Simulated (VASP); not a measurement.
# MgO (Fm-3m) in VASP: relaxation of cell and atoms with r2SCAN

Aim: the relaxation of cell and atoms of MgO with r2SCAN.

Program: VASP 6.6.1. These are calculated values, not measurements. Logs are shortened: lines on timing, memory, paths and dates and some standing lists are left out, and cuts for length are marked.

**1. The cell of the first run**

The structure is cubic, space group Fm-3m (No. 225). The conventional cell has a = 4.217 Å, b = 4.217 Å, c = 4.217 Å, α = 90.00°, β = 90.00°, γ = 90.00°. Within 2.8 Å of Mg (site symmetry m-3m) lie 6 O at 2.11 Å. O (site symmetry m-3m) has 6 Mg at 2.11 Å within 2.8 Å.

**2. Relaxation of cell and atoms, r2SCAN, target pressure 23.2 GPa, at which the enthalpy is minimised**

Contents of POSCAR:

```
MgO
1.0
    0.0000000000      2.1085000000      2.1085000000
    2.1085000000      0.0000000000      2.1085000000
    2.1085000000      2.1085000000      0.0000000000
Mg O
1 1
Direct
    0.0000000000      0.0000000000      0.0000000000
    0.5000000000      0.5000000000      0.5000000000
```

Contents of INCAR.step1:

```
SYSTEM = MgO
  ALGO = Normal
  EDIFF = 1E-5
  EDIFFG = -0.005
  ENCUT = 660
  GGA = PE
  GGA_COMPAT = .False.
  IBRION = 2
  ISIF = 3
  ISMEAR = 0
  LASPH = .True.
  LCHARG = .False.
  LREAL = .False.
  LWAVE = .True.
  NELM = 120
  NELMIN = 4
  NSW = 100
  PREC = Accurate
  SIGMA = 0.02
```

Contents of INCAR.step2:

```
SYSTEM = MgO
  ALGO = Normal
  EDIFF = 1E-7
  EDIFFG = -0.002
  ENCUT = 660
  GGA_COMPAT = .False.
  IBRION = 2
  ISIF = 3
  ISMEAR = 0
  ISTART = 1
  LASPH = .True.
  LCHARG = .False.
  LMIXTAU = .True.
  LREAL = .False.
  LWAVE = .False.
  METAGGA = R2SCAN
  NELM = 120
  NELMIN = 4
  NSW = 100
  PREC = Accurate
  PSTRESS = 232.0
  SIGMA = 0.02
```

Contents of KPOINTS:

```
k-points
0
Gamma
  10 10 10
  0 0 0
```

Potentials or basis: VASP PAW PBE potentials, release 64 (Mg, O).

Command:

```
$ cat potpaw_PBE.64/Mg/POTCAR potpaw_PBE.64/O/POTCAR > POTCAR
$ cp INCAR.step1 INCAR
$ mpirun -np 1 vasp_std > vasp.out
$ cp INCAR.step2 INCAR
$ mpirun -np 1 vasp_std > vasp.out
```

OUTCAR:

```text
SYSTEM = MgO
   EDIFF = 1E-7
   EDIFFG = -0.002
   ENCUT = 660
   IBRION = 2
   ISIF = 3
   ISMEAR = 0
   ISTART = 1
   LASPH = .True.
   LREAL = .False.
   METAGGA = R2SCAN
   NELM = 120
   NELMIN = 4
   NSW = 100
   PREC = Accurate
   PSTRESS = 232.0

 ion  position               nearest neighbor table
   1  0.000  0.000  0.000-   2 2.11   2 2.11   2 2.11   2 2.11   2 2.11   2 2.11
   2  0.500  0.500  0.500-   1 2.11   1 2.11   1 2.11   1 2.11   1 2.11   1 2.11

  LATTYP: Found a face centered cubic cell.
 ALAT       =     4.2170000000

  Lattice vectors:

 A1 = (   0.0000000000,   2.1085000000,   2.1085000000)
 A2 = (   2.1085000000,   0.0000000000,   2.1085000000)
 A3 = (   2.1085000000,   2.1085000000,   0.0000000000)

Analysis of symmetry for initial positions (statically):
=====================================================================
 Subroutine PRICEL returns:
 Original cell was already a primitive cell.

 Routine SETGRP: Setting up the symmetry group for a
 face centered cubic supercell.

 Subroutine GETGRP returns: Found 48 space group operations
 (whereof 48 operations were pure point group operations)
 out of a pool of 48 trial point group operations.

The static configuration has the point symmetry O_h .

Analysis of symmetry for dynamics (positions and initial velocities):
=====================================================================
 Subroutine PRICEL returns:
 Original cell was already a primitive cell.

 Routine SETGRP: Setting up the symmetry group for a
 face centered cubic supercell.

 Subroutine GETGRP returns: Found 48 space group operations
 (whereof 48 operations were pure point group operations)
 out of a pool of 48 trial point group operations.

The dynamic configuration has the point symmetry O_h .

 Subroutine INISYM returns: Found 48 space group operations
 (whereof 48 operations are pure point group operations),
 and found     1 'primitive' translations

----------------------------------------------------------------------------------------

                                     Primitive cell

  volume of cell :      18.7478

  direct lattice vectors                    reciprocal lattice vectors
     0.000000000  2.108500000  2.108500000    -0.237135404  0.237135404  0.237135404
     2.108500000  0.000000000  2.108500000     0.237135404 -0.237135404  0.237135404
     2.108500000  2.108500000  0.000000000     0.237135404  0.237135404 -0.237135404

  length of vectors
     2.981869296  2.981869296  2.981869296     0.410730569  0.410730569  0.410730569

  position of ions in fractional coordinates (direct lattice)
     0.000000000  0.000000000  0.000000000
     0.500000000  0.500000000  0.500000000

  ion indices of the primitive-cell ions
   primitive index   ion index
                 1           1
                 2           2

----------------------------------------------------------------------------------------

 KPOINTS: k-points

Automatic generation of k-mesh.
 Grid dimensions read from file:
 generate k-points for:   10   10   10

 Generating k-lattice:

  Cartesian coordinates                     Fractional coordinates (reciprocal lattice)
    -0.023713540  0.023713540  0.023713540     0.100000000  0.000000000  0.000000000
     0.023713540 -0.023713540  0.023713540     0.000000000  0.100000000  0.000000000
     0.023713540  0.023713540 -0.023713540     0.000000000  0.000000000  0.100000000

  Length of vectors
     0.041073057  0.041073057  0.041073057

  Shift w.r.t. Gamma in fractional coordinates (k-lattice)
     0.000000000  0.000000000  0.000000000

 Subroutine IBZKPT returns following result:
 ===========================================

 Found     47 irreducible k-points:

 Following reciprocal coordinates:
            Coordinates               Weight
  0.000000  0.000000  0.000000      1.000000
  0.100000  0.000000  0.000000      8.000000
  0.200000  0.000000  0.000000      8.000000
  0.300000  0.000000  0.000000      8.000000
  0.400000  0.000000  0.000000      8.000000
  0.500000  0.000000  0.000000      4.000000
[... 16 lines left out ...]
  0.300000  0.300000  0.000000      6.000000
  0.400000  0.300000  0.000000     24.000000
 [... further k-points ...]
   k-points           NKPTS =     47   k-points in BZ     NKDIM =     47   number of bands    NBANDS=      8
   number of dos      NEDOS =    301   number of ions     NIONS =      2
   total plane-waves  NPLWV =  21952
   dimension x,y,z NGX =    28 NGY =   28 NGZ =   28
   dimension x,y,z NGXF=    56 NGYF=   56 NGZF=   56
   ions per type =               1   1
   NGX,Y,Z   is equivalent  to a cutoff of  15.61, 15.61, 15.61 a.u.
   NGXF,Y,Z  is equivalent  to a cutoff of  31.22, 31.22, 31.22 a.u.
 SYSTEM =  MgO
   PREC   = accura    normal or accurate (medium, high low for compatibility)
   ISTART =      1    job   : 0-new  1-cont  2-samecut
   ICHARG =      0    charge: 1-file 2-atom 10-const
   ISPIN  =      1    spin polarized calculation?
   LNONCOLLINEAR =      F non collinear calculations
   LSORBIT =      F    spin-orbit coupling
   LASPH  =      T    aspherical Exc in radial PAW
   ENCUT  =  660.0 eV  48.51 Ry    6.96 a.u.   6.25  6.25  6.25*2*pi/ulx,y,z
   NELM   =    120;   NELMIN=  4; NELMDL=  0     # of ELM steps
   EDIFF  = 0.1E-06   stopping-criterion for ELM
   LREAL  =      F    real-space projection
   EDIFFG = -.2E-02   stopping-criterion for IOM
   NSW    =    100    number of steps for IOM
   IBRION =      2    ionic relax: 0-MD 1-quasi-New 2-CG
   NFREE  =      1    steps in history (QN), initial steepest desc. (CG)
   ISIF   =      3    stress and relaxation
   ISYM   =      2    0-nonsym 1-usesym 2-fastsym
   POTIM  = 0.5000    time-step for ionic-motion
   TEBEG  =    0.0;   TEEND  =   0.0 temperature during run
   PSTRESS=  232.0 pullay stress
   NELECT =       8.0000    total number of electrons
   NUPDOWN=      -1.0000    fix difference up-down
   EMIN   =  10.00;   EMAX   =-10.00  energy-range for DOS
   EFERMI =   0.00;   METHOD = LEGACY
   ISMEAR =     0;   SIGMA  =   0.02  broadening in eV -4-tet -1-fermi 0-gaus
   EFERMI_NEDOS =   21; number of points for ismear=-14 and -15
   IALGO  =     38    algorithm
   IMIX   =      4    mixing-type and parameters
     AMIX     =   0.40;   BMIX     =  1.00
     AMIX_MAG =   1.60;   BMIX_MAG =  1.00
  volume/ion in A,a.u.               =       9.37        63.26
  Fermi-wavevector in a.u.,A,eV,Ry     =   1.232503  2.329092 20.668107  1.519063
  Thomas-Fermi vector in A             =   2.367270
   LORBIT       =      0    0 simple, 1 ext, 2 COOP (PROOUT), +10 PAW based schemes
   METAGGA = R2SCAN    functional components
   LHFCALC =     F    Hartree Fock is set to
   AEXX    =    0.0000 exact exchange contribution
   IVDW    =     0    specifies the selected vdW correction
   LEPSILON=     F    determine dielectric tensor
   LRPA    =     F    only Hartree local field effects (RPA)
 conjugate gradient relaxation of ions
 non-spin polarized calculation
 Gauss-broadening in eV      SIGMA  =   0.02
  energy-cutoff  :      660.00
  volume of cell :       18.75
 maximum number of plane-waves:       740
 NGX is ok and might be reduce to    28

--------------------------------------- Ionic step        1  -------------------------------------------

 number of electron       7.9999999 magnetization

 Free energy of the ion-electron system (eV)
  ---------------------------------------------------
  ext. energy  EPLUGINS =         0.00000000
  ---------------------------------------------------
  free energy    TOTEN  =       -16.16564681 eV

  energy without entropy =      -16.16564681  energy(sigma->0) =      -16.16564681

------------------------ aborting loop because EDIFF is reached ----------------------------------------

  FORCE on cell =-STRESS in cart. coord.  units (eV):
  Direction    XX          YY          ZZ          XY          YZ          ZX
  --------------------------------------------------------------------------------------
  -------------------------------------------------------------------------------------
  Total       -0.3401535     -0.3401535     -0.3401535      0.0000000      0.0000000      0.0000000
  in kB      -29.0693062    -29.0693062    -29.0693062      0.0000000      0.0000000      0.0000000
  external PRESSURE =    -261.0693062 kB  Pullay stress =     232.0000000 kB

 VOLUME and BASIS-vectors are now :
 -----------------------------------------------------------------------------
  energy-cutoff  :      660.00
  volume of cell :       18.75
      direct lattice vectors                 reciprocal lattice vectors
     0.000000000  2.108500000  2.108500000    -0.237135404  0.237135404  0.237135404
     2.108500000  0.000000000  2.108500000     0.237135404 -0.237135404  0.237135404
     2.108500000  2.108500000  0.000000000     0.237135404  0.237135404 -0.237135404
[... 160 lines left out ...]
  FREE ENERGIE OF THE ION-ELECTRON SYSTEM (eV)
  ---------------------------------------------------
  free  energy   TOTEN  =       -16.0461855616 eV

  energy  without entropy=      -16.0461855616  energy(sigma->0) =      -16.04618556

  enthalpy is  TOTEN    =       -13.6491299179 eV   P V=        2.3970556437

--------------------------------------- Ionic step        6  -------------------------------------------

 number of electron       8.0000001 magnetization

 Free energy of the ion-electron system (eV)
  ---------------------------------------------------
  ext. energy  EPLUGINS =         0.00000000
  ---------------------------------------------------
  free energy    TOTEN  =       -16.04474325 eV

  energy without entropy =      -16.04474325  energy(sigma->0) =      -16.04474325

 E-fermi :   3.8473     XC(G=0): -12.2320

 val. band max:        3.7271930671   @ k =   0.0000   0.0000   0.0000
 cond. band min:      10.6653265450   @ k =   0.0000   0.0000   0.0000
 fundamental gap:      6.9381334779
 Fermi energy:         3.8472948372

 k-point     1 :       0.0000    0.0000    0.0000
  band No.  band energies     occupation
      1     -15.1375      2.00000
      2       3.7272      2.00000
      3       3.7272      2.00000
      4       3.7272      2.00000
      5      10.6653      0.00000
      6      21.2789      0.00000
      7      21.2789      0.00000
      8      21.2789      0.00000

 k-point     2 :       0.1000    0.0000    0.0000
  band No.  band energies     occupation
      1     -15.0099      2.00000
      2       3.0640      2.00000
      3       3.6415      2.00000
      4       3.6415      2.00000
      5      11.2740      0.00000
      6      20.0037      0.00000
      7      21.5787      0.00000
      8      21.5787      0.00000
[... 221 lines left out ...]
 k-point    23 :       0.3000    0.3000    0.0000
  band No.  band energies     occupation
      1     -13.9411      2.00000
      2       0.2338      2.00000
      3       2.6411      2.00000
      4       2.6411      2.00000
      5      14.9950      0.00000
      6      15.3653      0.00000
      7      20.7987      0.00000
      8      24.4947      0.00000

 k-point    24 :       0.4000    0.3000    0.0000
  band No.  band energies     occupation
      1     -13.6402      2.00000
      2      -0.2744      2.00000
      3       2.2221      2.00000
      4       2.4679      2.00000
      5      14.9888      0.00000
      6      15.9289      0.00000
      7      19.9125      0.00000
      8      24.9123      0.00000

 [... further k-points ...]

------------------------ aborting loop because EDIFF is reached ----------------------------------------

  FORCE on cell =-STRESS in cart. coord.  units (eV):
  Direction    XX          YY          ZZ          XY          YZ          ZX
  --------------------------------------------------------------------------------------
  -------------------------------------------------------------------------------------
  Total        2.3967214      2.3967214      2.3967214     -0.0000000     -0.0000000      0.0000000
  in kB      232.1077695    232.1077695    232.1077695     -0.0000000     -0.0000000      0.0000000
  external PRESSURE =       0.1077695 kB  Pullay stress =     232.0000000 kB

 VOLUME and BASIS-vectors are now :
 -----------------------------------------------------------------------------
  energy-cutoff  :      660.00
  volume of cell :       16.54
      direct lattice vectors                 reciprocal lattice vectors
     0.000000000  2.022411311  2.022411311    -0.247229630  0.247229630  0.247229630
     2.022411311 -0.000000000  2.022411311     0.247229630 -0.247229630  0.247229630
     2.022411311  2.022411311  0.000000000     0.247229630  0.247229630 -0.247229630

 POSITION                                       TOTAL-FORCE (eV/Angst)
 -----------------------------------------------------------------------------------
      0.00000      0.00000      0.00000        -0.000000     -0.000000     -0.000000
      2.02241      2.02241      2.02241         0.000000      0.000000      0.000000
 -----------------------------------------------------------------------------------
    total drift:                                0.000000      0.000000      0.000000

  FREE ENERGIE OF THE ION-ELECTRON SYSTEM (eV)
  ---------------------------------------------------
  free  energy   TOTEN  =       -16.0447432492 eV

  energy  without entropy=      -16.0447432492  energy(sigma->0) =      -16.04474325

  enthalpy is  TOTEN    =       -13.6491346961 eV   P V=        2.3956085531

 reached required accuracy - stopping structural energy minimisation
```

Run time: 3.5 min. Hardware: 1 thread of Intel Xeon 8481C, shared host; peak memory 0.18 GiB.

What came out:

| Quantity | Value |
| --- | --- |
| Free energy | -16.0447 eV |
| Relaxed volume | 8.27 Å³/atom |
| Relaxed cell | a = 2.860 Å, b = 2.860 Å, c = 2.860 Å, α = 60.00°, β = 60.00°, γ = 60.00° |
| Space group after relaxing (to 0.1 Å) | Fm-3m (No. 225) |
| Energy change on relaxing (the run minimises the enthalpy) | +60.5 meV/atom |
| Ionic steps | 6 |
| Pressure after relaxing | 23.2 GPa |
| Band gap on the k mesh | 6.94 eV |

The path:
```csv
step,energy change (eV),largest force (eV/Å),pressure (GPa),volume (Å³)
1,0.0000,0.0000,-2.91,18.75
2,0.5178,0.0000,57.00,14.90
3,0.1165,0.0000,22.72,16.57
4,0.1225,0.0000,23.39,16.53
5,0.1195,0.0000,23.05,16.55
6,0.1209,0.0000,23.21,16.54
```

Final structure:
```
CELL_PARAMETERS angstrom
0.00000 2.02241 2.02241
2.02241 0.00000 2.02241
2.02241 2.02241 0.00000
ATOMIC_POSITIONS crystal
Mg 0.00000 0.00000 0.00000
O 0.50000 0.50000 0.50000
```

Caveat: the cell is relaxed towards a set pressure, so the run minimises the enthalpy, not the energy; the PAW data sets were made with another functional, which shifts forces and pressure a little.
